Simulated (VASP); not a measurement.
# Hf5S9 (a cell with a defect) in VASP: relaxation of the atoms with PBE+D3(BJ)

Aim: the relaxation of the atoms of Hf5S9 (a cell with a defect) with PBE+D3(BJ).

All numbers are computed with VASP 6.6.1; they aren't measurements. Logs are shortened: lines on timing, memory, paths and dates and some standing lists are left out, and cuts for length are marked.

## 1. The cell of the first run

The cell holds a defect, 28 atoms: a = 8.503 Å, b = 8.503 Å, c = 8.503 Å, α = 79.00°, β = 79.00°, γ = 79.00°.

## 2. Relaxation of the atoms, PBE+D3(BJ) (with an interstitial atom)

Input file INCAR:

```
SYSTEM = Hf5S9
PREC = Accurate
ENCUT = 520
EDIFF = 1E-6
ISMEAR = 0
SIGMA = 0.01
LREAL = Auto
LASPH = .TRUE.
NELM = 80
ALGO = Normal
ISIF = 2
LWAVE = .FALSE.
LCHARG = .FALSE.
GGA = PE
IVDW = 12
IBRION = 2
NSW = 65
EDIFFG = -0.025
LUSENCCL = .FALSE.
```

Input file KPOINTS:

```
Automatic mesh
0
Gamma
  2 2 2
  0.5 0.5 0.5
```

Input file POSCAR:

```
Hf5S9
1.0
    0.0000000000      6.2455376308     -5.7703876601
    5.4087942486     -3.1227688154     -5.7703876601
   -5.4087942486     -3.1227688154     -5.7703876601
Hf S
10 18
Direct
    0.0000000000      0.3333333333      0.6666666667
    0.3333333333      0.0000000000      0.6666666667
    0.0000000000      0.6666666667      0.3333333333
    0.6666666667      0.6666666667      0.6666666667
    0.3333333333      0.3333333333      0.3333333333
    0.0000000000      0.0000000000      1.0000000000
    0.6666666667      0.0000000000      0.3333333333
    0.3333333333      0.6666666667      1.0000000000
    0.6666666667      0.3333333333      1.0000000000
    1.0037913913      0.6949572418      0.6720391593
    0.8619091171      0.1952424505      0.1952424505
    0.1952424505      0.8619091171      0.1952424505
    0.8581514286      0.5397135971      0.8588929610
    0.5285757838      0.5285757838      0.1952424505
    0.1952424505      0.1952424505      0.8619091171
    0.8737690920      0.8570378781      0.5302928464
    0.5285757838      0.8619091171      0.8619091171
    0.1990591804      0.5287316047      0.5248126951
    0.5285757838      0.1952424505      0.5285757838
    0.1380908829      0.1380908829      0.4714242162
    0.4714242162      0.8047575495      0.4714242162
    0.1380908829      0.4714242162      0.1380908829
    0.8047575495      0.4714242162      0.4714242162
    0.4714242162      0.1380908829      0.1380908829
    0.1253170969      0.8102067735      0.8120804996
    0.8047575495      0.8047575495      0.1380908829
    0.4714242162      0.4714242162      0.8047575495
    0.8047575495      0.1380908829      0.8047575495
```

Potentials or basis: VASP PAW PBE potentials, release 64 (Hf_pv, S).

The run is started by

```console
$ cat potpaw_PBE.64/Hf_pv/POTCAR potpaw_PBE.64/S/POTCAR > POTCAR
$ mpirun -np 1 vasp_std > vasp.out
```

OUTCAR:

```text
SYSTEM = Hf5S9
   PREC = Accurate
   ENCUT = 520
   EDIFF = 1E-6
   ISMEAR = 0
   LREAL = Auto
   LASPH = .TRUE.
   NELM = 80
   ISIF = 2
   GGA = PE
   IVDW = 12
   IBRION = 2
   NSW = 65
   EDIFFG = -0.025
 IVDW          = 12

 ion  position               nearest neighbor table
   1  0.000  0.333  0.667-  15 2.54  28 2.54  20 2.54  23 2.54  18 2.57  13 2.60  10 3.09   9 3.61
                             2 3.61   6 3.61   5 3.61   4 3.61   3 3.61
   2  0.333  0.000  0.667-  15 2.54  17 2.54  20 2.54  21 2.54  19 2.54  25 2.60   1 3.61   6 3.61
                             8 3.61   4 3.61   5 3.61   7 3.61
   3  0.000  0.667  0.333-  16 2.50  12 2.54  26 2.54  22 2.54  23 2.54  18 2.54  10 2.94   8 3.61
                             7 3.61   6 3.61   4 3.61   5 3.61   1 3.61
   4  0.667  0.667  0.667-  13 2.48  17 2.54  23 2.54  21 2.54  27 2.54  16 2.58  10 2.93   3 3.61
                             1 3.61   8 3.61   2 3.61   9 3.61   7 3.61
   5  0.333  0.333  0.333-  18 2.51  24 2.54  22 2.54  20 2.54  19 2.54  14 2.54   1 3.61   3 3.61
                             7 3.61   9 3.61   8 3.61   2 3.61
   6  0.000  0.000  0.000-  25 2.44  11 2.54  15 2.54  12 2.54  26 2.54  28 2.54   8 3.61   9 3.61
                             2 3.61   7 3.61   3 3.61   1 3.61
   7  0.667  0.000  0.333-  26 2.54  11 2.54  24 2.54  19 2.54  21 2.54  16 2.63   3 3.61   6 3.61
                             9 3.61   5 3.61   4 3.61   2 3.61
   8  0.333  0.667  0.000-  12 2.54  17 2.54  22 2.54  27 2.54  14 2.54  25 2.59   3 3.61   6 3.61
                             2 3.61   4 3.61   5 3.61   9 3.61
   9  0.667  0.333  0.000-  28 2.54  11 2.54  24 2.54  14 2.54  27 2.54  13 2.59   1 3.61   6 3.61
                             7 3.61   5 3.61   4 3.61   8 3.61
  10  0.004  0.695  0.672-  16 1.97  25 2.18  13 2.21  18 2.30   4 2.93   3 2.94   1 3.09
  11  0.862  0.195  0.195-   7 2.54   9 2.54   6 2.54
  12  0.195  0.862  0.195-   8 2.54   3 2.54   6 2.54
  13  0.858  0.540  0.859-  10 2.21   4 2.48   9 2.59   1 2.60
  14  0.529  0.529  0.195-   5 2.54   9 2.54   8 2.54
  15  0.195  0.195  0.862-   2 2.54   1 2.54   6 2.54
  16  0.874  0.857  0.530-  10 1.97   3 2.50   4 2.58   7 2.63
  17  0.529  0.862  0.862-   4 2.54   8 2.54   2 2.54
  18  0.199  0.529  0.525-  10 2.30   5 2.51   3 2.54   1 2.57
  19  0.529  0.195  0.529-   5 2.54   7 2.54   2 2.54
  20  0.138  0.138  0.471-   5 2.54   1 2.54   2 2.54
  21  0.471  0.805  0.471-   4 2.54   2 2.54   7 2.54
  22  0.138  0.471  0.138-   5 2.54   3 2.54   8 2.54
  23  0.805  0.471  0.471-   4 2.54   3 2.54   1 2.54
  24  0.471  0.138  0.138-   5 2.54   9 2.54   7 2.54
  25  0.125  0.810  0.812-  10 2.18   6 2.44   8 2.59   2 2.60
  26  0.805  0.805  0.138-   7 2.54   3 2.54   6 2.54
  27  0.471  0.471  0.805-   4 2.54   8 2.54   9 2.54
  28  0.805  0.138  0.805-   9 2.54   1 2.54   6 2.54

  LATTYP: Found a trigonal (rhomboedric) cell.
 ALAT       =     8.5031825833
 COS(alpha) =     0.1907775758

  Lattice vectors:

 A1 = (   0.0000000000,   6.2455376308,  -5.7703876601)
 A2 = (   5.4087942486,  -3.1227688154,  -5.7703876601)
 A3 = (  -5.4087942486,  -3.1227688154,  -5.7703876601)

Analysis of symmetry for initial positions (statically):
=====================================================================
 Subroutine PRICEL returns:
 Original cell was already a primitive cell.

 Routine SETGRP: Setting up the symmetry group for a
 trigonal (rhombohedral) supercell.

 Subroutine GETGRP returns: Found  1 space group operations
 (whereof  1 operations were pure point group operations)
 out of a pool of 12 trial point group operations.

The static configuration has the point symmetry C_1 .

Analysis of symmetry for dynamics (positions and initial velocities):
=====================================================================
 Subroutine PRICEL returns:
 Original cell was already a primitive cell.

 Routine SETGRP: Setting up the symmetry group for a
 trigonal (rhombohedral) supercell.

 Subroutine GETGRP returns: Found  1 space group operations
 (whereof  1 operations were pure point group operations)
 out of a pool of 12 trial point group operations.

The dynamic configuration has the point symmetry C_1 .

 Subroutine INISYM returns: Found  1 space group operations
 (whereof  1 operations are pure point group operations),
 and found     1 'primitive' translations

----------------------------------------------------------------------------------------

                                     Primitive cell

  volume of cell :     584.7854

  direct lattice vectors                    reciprocal lattice vectors
     0.000000000  6.245537631 -5.770387660     0.000000000  0.106742879 -0.057766194
     5.408794249 -3.122768815 -5.770387660     0.092442045 -0.053371439 -0.057766194
    -5.408794249 -3.122768815 -5.770387660    -0.092442045 -0.053371439 -0.057766194

  length of vectors
     8.503182583  8.503182583  8.503182583     0.121371230  0.121371230  0.121371230

  position of ions in fractional coordinates (direct lattice)
     1.000000000  0.333333333  0.666666667
     0.333333333  1.000000000  0.666666667
     1.000000000  0.666666667  0.333333333
     0.666666667  0.666666667  0.666666667
     0.333333333  0.333333333  0.333333333
     0.000000000  0.000000000  0.000000000
[... 20 lines left out ...]
     0.471424216  0.471424216  0.804757550
     0.804757550  0.138090883  0.804757550

  ion indices of the primitive-cell ions
   primitive index   ion index
                 1           1
                 2           2
                 3           3
                 4           4
                 5           5
                 6           6
[... 20 lines left out ...]
                27          27
                28          28

----------------------------------------------------------------------------------------

 KPOINTS: Automatic mesh

Automatic generation of k-mesh.
 Grid dimensions read from file:
 generate k-points for:    2    2    2

 Generating k-lattice:

  Cartesian coordinates                     Fractional coordinates (reciprocal lattice)
     0.000000000  0.053371439 -0.028883097     0.500000000 -0.000000000 -0.000000000
     0.046221022 -0.026685720 -0.028883097    -0.000000000  0.500000000  0.000000000
    -0.046221022 -0.026685720 -0.028883097    -0.000000000  0.000000000  0.500000000

  Length of vectors
     0.060685615  0.060685615  0.060685615

  Shift w.r.t. Gamma in fractional coordinates (k-lattice)
     0.500000000  0.500000000  0.500000000

 Subroutine IBZKPT returns following result:
 ===========================================

 Found      4 irreducible k-points:

 Following reciprocal coordinates:
            Coordinates               Weight
  0.250000  0.250000  0.250000      2.000000
 -0.250000  0.250000  0.250000      2.000000
  0.250000 -0.250000  0.250000      2.000000
  0.250000  0.250000 -0.250000      2.000000
   k-points           NKPTS =      4   k-points in BZ     NKDIM =      4   number of bands    NBANDS=    124
   number of dos      NEDOS =    301   number of ions     NIONS =     28
   total plane-waves  NPLWV = 262144
   dimension x,y,z NGX =    64 NGY =   64 NGZ =   64
   dimension x,y,z NGXF=   128 NGYF=  128 NGZF=  128
   ions per type =              10  18
   NGX,Y,Z   is equivalent  to a cutoff of  12.51, 12.51, 12.51 a.u.
   NGXF,Y,Z  is equivalent  to a cutoff of  25.03, 25.03, 25.03 a.u.
 SYSTEM =  Hf5S9
   PREC   = accura    normal or accurate (medium, high low for compatibility)
   ISTART =      0    job   : 0-new  1-cont  2-samecut
   ICHARG =      2    charge: 1-file 2-atom 10-const
   ISPIN  =      1    spin polarized calculation?
   LNONCOLLINEAR =      F non collinear calculations
   LSORBIT =      F    spin-orbit coupling
   LASPH  =      T    aspherical Exc in radial PAW
   ENCUT  =  520.0 eV  38.22 Ry    6.18 a.u.  15.81 15.81 15.81*2*pi/ulx,y,z
   NELM   =     80;   NELMIN=  2; NELMDL= -5     # of ELM steps
   EDIFF  = 0.1E-05   stopping-criterion for ELM
   LREAL  =      T    real-space projection
   EDIFFG = -.3E-01   stopping-criterion for IOM
   NSW    =     65    number of steps for IOM
   IBRION =      2    ionic relax: 0-MD 1-quasi-New 2-CG
   NFREE  =      1    steps in history (QN), initial steepest desc. (CG)
   ISIF   =      2    stress and relaxation
   ISYM   =      2    0-nonsym 1-usesym 2-fastsym
   POTIM  = 0.5000    time-step for ionic-motion
   TEBEG  =    0.0;   TEEND  =   0.0 temperature during run
   PSTRESS=    0.0 pullay stress
   NELECT =     208.0000    total number of electrons
   NUPDOWN=      -1.0000    fix difference up-down
   EMIN   =  10.00;   EMAX   =-10.00  energy-range for DOS
   EFERMI =   0.00;   METHOD = LEGACY
   ISMEAR =     0;   SIGMA  =   0.01  broadening in eV -4-tet -1-fermi 0-gaus
   EFERMI_NEDOS =   21; number of points for ismear=-14 and -15
   IALGO  =     38    algorithm
   IMIX   =      4    mixing-type and parameters
     AMIX     =   0.40;   BMIX     =  1.00
     AMIX_MAG =   1.60;   BMIX_MAG =  1.00
  volume/ion in A,a.u.               =      20.89       140.94
  Fermi-wavevector in a.u.,A,eV,Ry     =   1.159926  2.191943 18.305676  1.345429
  Thomas-Fermi vector in A             =   2.296514
   LORBIT       =      0    0 simple, 1 ext, 2 COOP (PROOUT), +10 PAW based schemes
   GGA     = PE    functional components
   LHFCALC =     F    Hartree Fock is set to
   AEXX    =    0.0000 exact exchange contribution
   IVDW    =    12    specifies the selected vdW correction
   LEPSILON=     F    determine dielectric tensor
   LRPA    =     F    only Hartree local field effects (RPA)
 conjugate gradient relaxation of ions
 non-spin polarized calculation
 Gauss-broadening in eV      SIGMA  =   0.01
  energy-cutoff  :      520.00
  volume of cell :      584.79
 maximum number of plane-waves:     15755
   NGX = 31   NGY = 31   NGZ = 31

--------------------------------------- Ionic step        1  -------------------------------------------

 number of electron     208.0000000 magnetization

 Free energy of the ion-electron system (eV)
  ---------------------------------------------------
  ext. energy  EPLUGINS =         0.00000000
  ---------------------------------------------------
  free energy    TOTEN  =      -211.50363716 eV

  energy without entropy =     -211.50124623  energy(sigma->0) =     -211.50244170

------------------------ aborting loop because EDIFF is reached ----------------------------------------

 Edisp (eV)  -10.04666

 E8    (eV) :    -4.3834
[... 183 lines left out ...]
  FREE ENERGIE OF THE ION-ELECTRON SYSTEM (eV)
  ---------------------------------------------------
  free  energy   TOTEN  =      -224.0626432487 eV

  energy  without entropy=     -224.0582224473  energy(sigma->0) =     -224.06043285

[... ionic steps 4 to 22 ...]

--------------------------------------- Ionic step       23  -------------------------------------------

 number of electron     208.0000001 magnetization

------------------------ aborting loop because EDIFF is reached ----------------------------------------
[... 127 lines left out ...]
--------------------------------------- Ionic step       25  -------------------------------------------

 number of electron     208.0000001 magnetization

 Free energy of the ion-electron system (eV)
  ---------------------------------------------------
  ext. energy  EPLUGINS =         0.00000000
  ---------------------------------------------------
  free energy    TOTEN  =      -215.34999345 eV

  energy without entropy =     -215.34805318  energy(sigma->0) =     -215.34902332

 E-fermi :   5.4133     XC(G=0): -10.0763

 val. band max:        5.4064173167   @ k =   0.2500   0.2500   0.2500
 cond. band min:       5.4211969099   @ k =  -0.2500   0.2500   0.2500
 fundamental gap:      0.0147795933
 Fermi energy:         5.4132674988

 k-point     1 :       0.2500    0.2500    0.2500
  band No.  band energies     occupation
      1     -26.6787      2.00000
      2     -26.6477      2.00000
      3     -26.6429      2.00000
      4     -26.5478      2.00000
      5     -26.5324      2.00000
      6     -26.5267      2.00000
[... 465 lines left out ...]
    115       6.7254      0.00000
    116       6.8098      0.00000
 [bands above 116 left out]

------------------------ aborting loop because EDIFF is reached ----------------------------------------

 Edisp (eV)  -10.05381

 E8    (eV) :    -4.3886
[... 51 lines left out ...]
  FREE ENERGIE OF THE ION-ELECTRON SYSTEM (eV)
  ---------------------------------------------------
  free  energy   TOTEN  =      -225.4037990881 eV

  energy  without entropy=     -225.4018588124  energy(sigma->0) =     -225.40282895

 reached required accuracy - stopping structural energy minimisation
```

Run time: 24 min. Hardware: 1 × NVIDIA H100 80GB with 1 thread of AMD EPYC 7R13 (Zen 3), shared host; peak memory 1.6 GiB.

What came out:

```yaml
Free_energy: -225.4038 eV
Energy_gained_by_relaxing: 137.6 meV/atom
Ionic_steps: 25
Pressure_after_relaxing: 0.6 GPa
Largest_force_after_relaxing: 0.017 eV/Å
Band_gap_on_the_k_mesh: zero (bands 104 and 105 overlap by 0.58 eV)
Dispersion_energy_per_atom: -0.359 eV
```

Forces on the atoms (eV/Å):
```
Hf  -0.002  0.000  0.014
Hf   0.007  0.008 -0.002
Hf  -0.006 -0.003 -0.004
Hf  -0.001 -0.003  0.015
Hf   0.006  0.010 -0.001
Hf  -0.003 -0.005  0.005
Hf   0.003  0.005  0.004
Hf  -0.001  0.001  0.003
Hf  -0.006 -0.006 -0.001
Hf   0.002  0.004 -0.008
S   -0.001  0.007 -0.008
S    0.006  0.004 -0.003
S    0.001 -0.005  0.001
S    0.008 -0.005 -0.006
S   -0.001  0.005  0.001
S   -0.011 -0.002 -0.004
S    0.004 -0.008 -0.002
S   -0.005 -0.001  0.003
S   -0.003  0.001 -0.007
S    0.001  0.003 -0.002
S    0.006  0.003 -0.002
S   -0.003 -0.001 -0.006
S    0.001  0.000 -0.003
S    0.000  0.000 -0.017
S    0.008 -0.001  0.005
S   -0.005 -0.004  0.009
S   -0.006  0.001  0.002
S    0.001 -0.008  0.014
```

Step by step:
```csv
step,energy change (eV),largest force (eV/Å),pressure (GPa)
1,0.0000,13.2142,4.98
2,0.1088,11.4826,4.67
3,-2.5123,3.3193,3.10
4,-2.5160,3.3495,3.10
5,-3.2937,0.9871,2.41
6,-3.2963,1.0077,2.42
7,-3.5171,0.6275,1.93
8,-3.5598,0.9933,1.64
9,-3.7038,0.6042,1.00
10,-3.7171,0.5288,0.75
11,-3.7729,0.2771,0.66
12,-3.7778,0.3139,0.63
13,-3.8078,0.2289,0.76
14,-3.8145,0.2737,0.87
15,-3.8337,0.1698,0.85
16,-3.8353,0.3055,0.85
17,-3.8461,0.1789,0.64
18,-3.8461,0.1676,0.65
19,-3.8512,0.0639,0.57
20,-3.8512,0.0731,0.56
21,-3.8526,0.0480,0.57
22,-3.8526,0.0598,0.58
23,-3.8532,0.0307,0.59
24,-3.8532,0.0289,0.59
25,-3.8535,0.0175,0.60
```

Final structure:
```yaml
crystal:
  lattice:
    - [0.00000, 6.24554, -5.77039]
    - [5.40879, -3.12277, -5.77039]
    - [-5.40879, -3.12277, -5.77039]
  atoms:
    - { symbol: Hf, position: [0.99333, 0.31821, 0.66219] }
    - { symbol: Hf, position: [0.35026, 0.01893, 0.66502] }
    - { symbol: Hf, position: [0.99277, 0.66305, 0.31615] }
    - { symbol: Hf, position: [0.65034, 0.66146, 0.66003] }
    - { symbol: Hf, position: [0.33484, 0.32459, 0.32391] }
    - { symbol: Hf, position: [0.99863, 0.01947, 0.01818] }
    - { symbol: Hf, position: [0.65779, 0.00213, 0.32442] }
    - { symbol: Hf, position: [0.35096, 0.66579, 0.01826] }
    - { symbol: Hf, position: [0.65838, 0.32555, 0.00058] }
    - { symbol: Hf, position: [0.02324, 0.69050, 0.68858] }
    - { symbol: S, position: [0.85130, 0.20540, 0.20430] }
    - { symbol: S, position: [0.19310, 0.86031, 0.20708] }
    - { symbol: S, position: [0.85206, 0.52111, 0.86633] }
    - { symbol: S, position: [0.53715, 0.52022, 0.20416] }
    - { symbol: S, position: [0.19337, 0.20816, 0.85956] }
    - { symbol: S, position: [0.85190, 0.86772, 0.51917] }
    - { symbol: S, position: [0.53830, 0.85984, 0.85878] }
    - { symbol: S, position: [0.19946, 0.51991, 0.51807] }
    - { symbol: S, position: [0.53672, 0.20494, 0.51968] }
    - { symbol: S, position: [0.14269, 0.12929, 0.47189] }
    - { symbol: S, position: [0.46004, 0.81104, 0.47162] }
    - { symbol: S, position: [0.14308, 0.47266, 0.12802] }
    - { symbol: S, position: [0.80187, 0.46719, 0.46630] }
    - { symbol: S, position: [0.46343, 0.13062, 0.12921] }
    - { symbol: S, position: [0.15759, 0.82599, 0.82582] }
    - { symbol: S, position: [0.80470, 0.81174, 0.12678] }
    - { symbol: S, position: [0.46039, 0.47280, 0.80995] }
    - { symbol: S, position: [0.80525, 0.12819, 0.81025] }
```

Levels at points of the mesh, in eV from the Fermi level:
| k point | band 99 | band 100 | band 101 | band 102 | band 103 | band 104 | band 105 | band 106 | band 107 | band 108 |
| --- | --- | --- | --- | --- | --- | --- | --- | --- | --- | --- |
| (0.25, 0.25, 0.25) | -2.38 | -2.30 | -1.83 | -1.83 | -0.58 | -0.58 | -0.56 | -0.04 | -0.01 | 0.02 |

Caveat: the k points lie up to 0.38 Å⁻¹ apart, too coarse for converged energies and pressures of a metal; the cell differs from its parent crystal (with an interstitial atom); spin-orbit coupling is left out, which moves the levels of the heavy elements.
